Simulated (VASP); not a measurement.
# SiC (P6_3mc) in VASP: a series of runs, part 2 of 2

VASP 6.6.1. The steps go on from the part before.

## (3) Single point, LDA

This run uses another cell than the first one, of 10.14 Å³/atom.

Input file INCAR:

```
SYSTEM = SiC
ALGO = Normal
EDIFF = 1E-6
ENCUT = 600
GGA = CA
GGA_COMPAT = .FALSE.
ISIF = 2
ISMEAR = 0
LASPH = .TRUE.
LCHARG = .TRUE.
LELF = .TRUE.
LREAL = .FALSE.
LVHAR = .TRUE.
LWAVE = .FALSE.
NBANDS = 16
NELM = 120
PREC = Accurate
SIGMA = 0.01
```

Input file KPOINTS:

```
k-points
0
G
  8 8 4
  0 0 0
```

Input file POSCAR:

```
SiC
1.0
    3.0564879082      0.0000000000      0.0000000000
   -1.5282439541      2.6469961749      0.0000000000
    0.0000000000      0.0000000000      5.0155725154
Si C
2 2
Direct
    0.3333333333      0.6666666667      0.0045762154
    0.6666666667      0.3333333333      0.5045762154
    0.3333333333      0.6666666667      0.3804237846
    0.6666666667      0.3333333333      0.8804237846
```

Potentials or basis: VASP PAW LDA potentials, release 64 (Si, C).

The run is started by

```bash
> cat potpaw_LDA.64/Si/POTCAR potpaw_LDA.64/C/POTCAR > POTCAR
> mpirun -np 1 vasp_std > vasp.out
```

OUTCAR:

```text
SYSTEM = SiC
   EDIFF = 1E-6
   ENCUT = 600
   GGA = CA
   ISIF = 2
   ISMEAR = 0
   LASPH = .TRUE.
   LREAL = .FALSE.
   NELM = 120
   PREC = Accurate

 ion  position               nearest neighbor table
   1  0.333  0.667  0.005-   4 1.87   4 1.87   4 1.87   3 1.89   2 3.07   2 3.07   2 3.07   2 3.07
                             2 3.07   2 3.07
   2  0.667  0.333  0.505-   3 1.87   3 1.87   3 1.87   4 1.89   1 3.07   1 3.07   1 3.07   1 3.07
                             1 3.07   1 3.07
   3  0.333  0.667  0.380-   2 1.87   2 1.87   2 1.87   1 1.89
   4  0.667  0.333  0.880-   1 1.87   1 1.87   1 1.87   2 1.89

  LATTYP: Found a hexagonal cell.
 ALAT       =     3.0564879082
 C/A-ratio  =     1.6409593841

  Lattice vectors:

 A1 = (   3.0564879082,   0.0000000000,   0.0000000000)
 A2 = (  -1.5282439541,   2.6469961749,   0.0000000000)
 A3 = (   0.0000000000,   0.0000000000,   5.0155725154)

Analysis of symmetry for initial positions (statically):
=====================================================================
 Subroutine PRICEL returns:
 Original cell was already a primitive cell.

 Routine SETGRP: Setting up the symmetry group for a
 hexagonal supercell.

 Subroutine GETGRP returns: Found 12 space group operations
 (whereof  6 operations were pure point group operations)
 out of a pool of 24 trial point group operations.

The static configuration has the point symmetry C_3v.
 The point group associated with its full space group is C_6v.

Analysis of symmetry for dynamics (positions and initial velocities):
=====================================================================
 Subroutine PRICEL returns:
 Original cell was already a primitive cell.

 Routine SETGRP: Setting up the symmetry group for a
 hexagonal supercell.

 Subroutine GETGRP returns: Found 12 space group operations
 (whereof  6 operations were pure point group operations)
 out of a pool of 24 trial point group operations.

The dynamic configuration has the point symmetry C_3v.
 The point group associated with its full space group is C_6v.

 Subroutine INISYM returns: Found 12 space group operations
 (whereof  6 operations are pure point group operations),
 and found     1 'primitive' translations

----------------------------------------------------------------------------------------

                                     Primitive cell

  volume of cell :      40.5785

  direct lattice vectors                    reciprocal lattice vectors
     3.056487908  0.000000000  0.000000000     0.327172896  0.188893359  0.000000000
    -1.528243954  2.646996175  0.000000000     0.000000000  0.377786719  0.000000000
     0.000000000  0.000000000  5.015572515     0.000000000  0.000000000  0.199379033

  length of vectors
     3.056487908  3.056487908  5.015572515     0.377786719  0.377786719  0.199379033

  position of ions in fractional coordinates (direct lattice)
     0.333333333  0.666666667  0.004576215
     0.666666667  0.333333333  0.504576215
     0.333333333  0.666666667  0.380423785
     0.666666667  0.333333333  0.880423785

  ion indices of the primitive-cell ions
   primitive index   ion index
                 1           1
                 2           2
                 3           3
                 4           4

[... 31 lines left out ...]
  0.375000  0.000000  0.000000      6.000000
  0.500000  0.000000  0.000000      3.000000
  0.125000  0.125000  0.000000      6.000000
[... 16 lines left out ...]
  0.250000  0.000000  0.500000      6.000000
  0.375000  0.000000  0.500000      6.000000
 [... further k-points ...]
   k-points           NKPTS =     30   k-points in BZ     NKDIM =     30   number of bands    NBANDS=     16
   number of dos      NEDOS =    301   number of ions     NIONS =      4
   total plane-waves  NPLWV =  23040
   dimension x,y,z NGX =    24 NGY =   24 NGZ =   40
   dimension x,y,z NGXF=    48 NGYF=   48 NGZF=   80
   ions per type =               2   2
   NGX,Y,Z   is equivalent  to a cutoff of  13.05, 13.05, 13.26 a.u.
   NGXF,Y,Z  is equivalent  to a cutoff of  26.11, 26.11, 26.52 a.u.
 SYSTEM =  SiC
   PREC   = accura    normal or accurate (medium, high low for compatibility)
   ISTART =      0    job   : 0-new  1-cont  2-samecut
   ICHARG =      2    charge: 1-file 2-atom 10-const
   ISPIN  =      1    spin polarized calculation?
   LNONCOLLINEAR =      F non collinear calculations
   LSORBIT =      F    spin-orbit coupling
   LASPH  =      T    aspherical Exc in radial PAW
   ENCUT  =  600.0 eV  44.10 Ry    6.64 a.u.   6.10  6.10 10.02*2*pi/ulx,y,z
   NELM   =    120;   NELMIN=  2; NELMDL= -5     # of ELM steps
   EDIFF  = 0.1E-05   stopping-criterion for ELM
   LREAL  =      F    real-space projection
   EDIFFG = 0.1E-04   stopping-criterion for IOM
   NSW    =      0    number of steps for IOM
   IBRION =     -1    ionic relax: 0-MD 1-quasi-New 2-CG
   NFREE  =      0    steps in history (QN), initial steepest desc. (CG)
   ISIF   =      2    stress and relaxation
   ISYM   =      2    0-nonsym 1-usesym 2-fastsym
   POTIM  = 0.5000    time-step for ionic-motion
   TEBEG  =    0.0;   TEEND  =   0.0 temperature during run
   PSTRESS=    0.0 pullay stress
   NELECT =      16.0000    total number of electrons
   NUPDOWN=      -1.0000    fix difference up-down
   EMIN   =  10.00;   EMAX   =-10.00  energy-range for DOS
   EFERMI =   0.00;   METHOD = LEGACY
   ISMEAR =     0;   SIGMA  =   0.01  broadening in eV -4-tet -1-fermi 0-gaus
   EFERMI_NEDOS =   21; number of points for ismear=-14 and -15
   IALGO  =     38    algorithm
   IMIX   =      4    mixing-type and parameters
     AMIX     =   0.40;   BMIX     =  1.00
     AMIX_MAG =   1.60;   BMIX_MAG =  1.00
  volume/ion in A,a.u.               =      10.14        68.46
  Fermi-wavevector in a.u.,A,eV,Ry     =   1.200465  2.268549 19.607560  1.441115
  Thomas-Fermi vector in A             =   2.336300
   LORBIT       =      0    0 simple, 1 ext, 2 COOP (PROOUT), +10 PAW based schemes
   GGA     = CA    functional components
   LHFCALC =     F    Hartree Fock is set to
   AEXX    =    0.0000 exact exchange contribution
   IVDW    =     0    specifies the selected vdW correction
   LEPSILON=     F    determine dielectric tensor
   LRPA    =     F    only Hartree local field effects (RPA)
 non-spin polarized calculation
 Gauss-broadening in eV      SIGMA  =   0.01
  energy-cutoff  :      600.00
  volume of cell :       40.58
 maximum number of plane-waves:      1372
   NGX = 13   NGY = 13   NGZ = 21

 number of electron      15.9999998 magnetization

 Free energy of the ion-electron system (eV)
  ---------------------------------------------------
  ext. energy  EPLUGINS =         0.00000000
  ---------------------------------------------------
  free energy    TOTEN  =       -33.27947326 eV

  energy without entropy =      -33.27947326  energy(sigma->0) =      -33.27947326

 E-fermi :   8.5280     XC(G=0): -11.6326

 val. band max:        8.4338271690   @ k =   0.0000   0.0000   0.0000
 cond. band min:      10.8132192853   @ k =   0.3750   0.2500   0.0000
 fundamental gap:      2.3793921162
 Fermi energy:         8.5280278794

 k-point     1 :       0.0000    0.0000    0.0000
  band No.  band energies     occupation
      1      -7.1988      2.00000
      2      -3.5083      2.00000
      3      -0.3931      2.00000
      4       7.1082      2.00000
      5       7.1082      2.00000
      6       8.3211      2.00000
[... 433 lines left out ...]
      3       1.3262      2.00000
      4       1.3262      2.00000
      5       5.7944      2.00000
      6       5.7944      2.00000
[... 8 lines left out ...]
     15      20.0455      0.00000
     16      20.0455      0.00000

 [... further k-points ...]

------------------------ aborting loop because EDIFF is reached ----------------------------------------

  FORCE on cell =-STRESS in cart. coord.  units (eV):
  Direction    XX          YY          ZZ          XY          YZ          ZX
  --------------------------------------------------------------------------------------
  -------------------------------------------------------------------------------------
  Total        0.0570658      0.0570658      0.0642447      0.0000000      0.0000000     -0.0000000
  in kB        2.2531494      2.2531494      2.5365954      0.0000000      0.0000000     -0.0000000
  external PRESSURE =       2.3476314 kB  Pullay stress =       0.0000000 kB

 VOLUME and BASIS-vectors are now :
 -----------------------------------------------------------------------------
  energy-cutoff  :      600.00
  volume of cell :       40.58
      direct lattice vectors                 reciprocal lattice vectors
     3.056487908  0.000000000  0.000000000     0.327172896  0.188893359  0.000000000
    -1.528243954  2.646996175  0.000000000     0.000000000  0.377786719  0.000000000
     0.000000000  0.000000000  5.015572515     0.000000000  0.000000000  0.199379033

 POSITION                                       TOTAL-FORCE (eV/Angst)
 -----------------------------------------------------------------------------------
     -0.00000      1.76466      0.02295        -0.000000     -0.000000      0.000613
      1.52824      0.88233      2.53074         0.000000      0.000000      0.000613
     -0.00000      1.76466      1.90804         0.000000     -0.000000     -0.000613
      1.52824      0.88233      4.41583        -0.000000      0.000000     -0.000613
 -----------------------------------------------------------------------------------
    total drift:                               -0.000000      0.000000     -0.000112

  FREE ENERGIE OF THE ION-ELECTRON SYSTEM (eV)
  ---------------------------------------------------
  free  energy   TOTEN  =       -33.2794732621 eV

  energy  without entropy=      -33.2794732621  energy(sigma->0) =      -33.27947326
```

stdout:

```text
POSCAR found type information on POSCAR SiC
 POSCAR found :  2 types and       4 ions
 scaLAPACK will be used
 LDA part: xc-table for (Slater(with rela. corr.)+CA(PZ))
 , standard interpolation
 POSCAR, INCAR and KPOINTS ok, starting setup
 FFT: planning ... GRIDC
 FFT: planning ... GRID_SOFT
 FFT: planning ... GRID
 WAVECAR not read
 entering main loop
```

Run time: 15 s. Hardware: 1 thread of Intel Xeon (Emerald Rapids), shared host; peak memory 0.14 GiB.

What came out:

| Property | Result |
| --- | --- |
| Free energy | -33.2795 eV |
| Pressure | 0.2 GPa |
| Band gap on the k mesh | 2.38 eV (least direct gap 3.91 eV) |

Levels at points of the mesh, in eV from the valence-band top:
```tsv
k point	band 6	band 7	band 8	band 9	band 10	band 11
(0.00, 0.00, 0.00)	-0.11	0.00	0.00	4.92	6.42	6.67
(0.50, 0.00, 0.00)	-3.37	-3.37	-1.20	2.71	4.16	6.96
(0.00, 0.00, 0.50)	-0.72	-0.72	-0.72	6.00	6.00	7.35
(0.50, 0.00, 0.50)	-2.48	-2.35	-2.35	3.25	3.25	5.23
```

A k mesh can miss the band edges.
